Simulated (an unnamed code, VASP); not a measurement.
TiAl: VASP beside the unnamed code

```
CELL_PARAMETERS angstrom
2.80984 0.00000 0.00000
0.00000 2.80984 0.00000
0.00000 0.00000 3.88281
ATOMIC_POSITIONS crystal
Ti 0.50000 0.50000 0.50000
Al 0.00000 0.00000 0.00000
```

Change from the starting cell: strain along c alone, the other axes held, atoms relaxed: -4.5 %.

Alike in both runs: task single point; functional r2SCAN; k mesh 18 × 18 × 14; occupations gaussian, width 0.1 eV; no spin polarisation.

```csv
,VASP,unnamed code
version,VASP 6.6.1,unnamed code
potentials or method,"VASP PAW PBE potentials, release 64 (Ti_sv, Al)","scalar-relativistic, plane waves, PAW"
plane-wave cutoff (eV),520,500
valence electrons in the cell,15,15
```

VASP gave:

```
gap on the k mesh at the Fermi level (eV)                     : none
pressure (GPa)                                                : 6.2
traceless stress, the component that is largest in VASP (GPa) : 2.45
```

**Question.** What did the unnamed code give for the same quantities?

**Answer.** gap on the k mesh at the Fermi level (eV): none; pressure (GPa): 6.0; traceless stress, the component that is largest in VASP (GPa): 2.43.

VASP's potentials were made for PBE, not for r2SCAN. A gap of «none» marks a metal or a gap that the smearing closes.

Cost of the runs:

- unnamed code: 25 s of wall time on 1 thread of an Arm Neoverse V1, started by `dft run input.yaml --threads 1 --pin off --max-ram 2560MiB --backend cpu --events-out ev --progress --plain --runs-dir out`.

Each run was timed once on a host shared with other jobs, which can slow it. A time includes anything else that the run computed. The unnamed code was a development build. These times show the scale of the cost.
